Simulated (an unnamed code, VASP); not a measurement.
**Two plane-wave programs on Mg2CdN2**

```
Mg Cd N
1.0
     3.26865    0.00000    0.00000
    -1.63433    2.83074    0.00000
     0.00000    0.00000    6.22318
Mg Cd N
2 1 2
Direct
  0.66667 0.33333 0.15344
  0.33333 0.66667 0.84656
  0.00000 0.00000 0.50000
  0.66667 0.33333 0.77223
  0.33333 0.66667 0.22777
```

Change from the starting cell: strain -0.080 along x and y, +0.040 along z, atoms carried along.

Alike in both runs: task single point; functional LDA; k mesh 12 × 12 × 6; occupations gaussian, width 0.03 eV; no spin polarisation.

|  | VASP | unnamed code |
| --- | --- | --- |
| version | VASP 6.6.1 | unnamed code |
| potentials or method | VASP PAW LDA potentials, release 64 (Mg, Cd, N) | scalar-relativistic, plane waves, PAW |
| plane-wave cutoff (eV) | 520 | 420 |
| valence electrons in the cell | 26 | 50 |

|  | VASP | unnamed code | unnamed code less VASP |
| --- | --- | --- | --- |
| gap on the k mesh at the Fermi level (eV) | 0.57 | 0.56 | -0.006 |
| least direct gap on the mesh (eV) | 0.70 | 0.70 | -0.009 |
| pressure (GPa) | 12.1 | 12.1 | +0.02 |
| traceless stress, the component that is largest in VASP (GPa) | -16.51 | -15.99 | +0.525 |
| rms of the force components (eV/Å) | 0.224 | 0.242 | +0.0173 |

LDA's correlation is that of Perdew and Zunger in VASP and of Perdew and Wang (1992) in the unnamed code. Atom by atom the forces differ by 0.025 eV/Å (rms over components). VASP's potentials hold 26 valence electrons a cell and the unnamed code's 50, so a difference there can come from the potentials and not from the codes.
